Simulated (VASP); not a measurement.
The system is Pd.

```
Pd
1.0
     2.75000    0.00000    0.00000
    -1.37500    2.38157    0.00000
     0.00000    0.00000    4.49075
Pd
2
Direct
  0.33333 0.66667 0.25000
  0.66667 0.33333 0.75000
```

This isn't the form of Pd at room conditions, which is fcc.

```yaml
Program: VASP 6.6.1
Task: relaxation of cell and atoms
Functional: LDA
Potentials_or_basis: VASP PAW LDA potentials, release 64 (Pd)
Cutoff: 600 eV
k_mesh: 18 × 18 × 10
Occupations: gaussian, width 0.05 eV
Spin: no spin polarisation
```

At the start: pressure -6.8 GPa; volume 14.71 Å³/atom.

Problem. Where does the relaxation end?

Solution. Over 7 steps the energy falls by 15.0 meV/atom and the volume is 14.20 Å³/atom (-3.4 %); space group P6_3/mmc (No. 194, to 0.1 Å) before and after.

Step by step:
```
step  energy change (eV)  largest force (eV/Å)  pressure (GPa)  volume (Å³)
   1              0.0000                0.0000           -6.80        29.41
   2              0.0439                0.0000           15.31        26.83
   3             -0.0244                0.0000            0.35        28.40
   4             -0.0244                0.0000            0.51        28.38
   5             -0.0290                0.0000            0.35        28.40
   6             -0.0299                0.0000            0.33        28.40
   7             -0.0299                0.0000            0.33        28.40
```

Final structure:
```
Pd
1.0
     2.69014    0.00000    0.00000
    -1.34507    2.32973    0.00000
     0.00000    0.00000    4.53217
Pd
2
Direct
  0.33333 0.66667 0.25000
  0.66667 0.33333 0.75000
```

Time and hardware: the LDA cell relaxation behind this (2 atoms in its input) took 3.6 min of wall time on one MPI rank of Intel Xeon Platinum 8488C (Sapphire Rapids). Command: `mpirun -np 1 vasp_std > vasp.out`. The host was shared, so the time is rough.
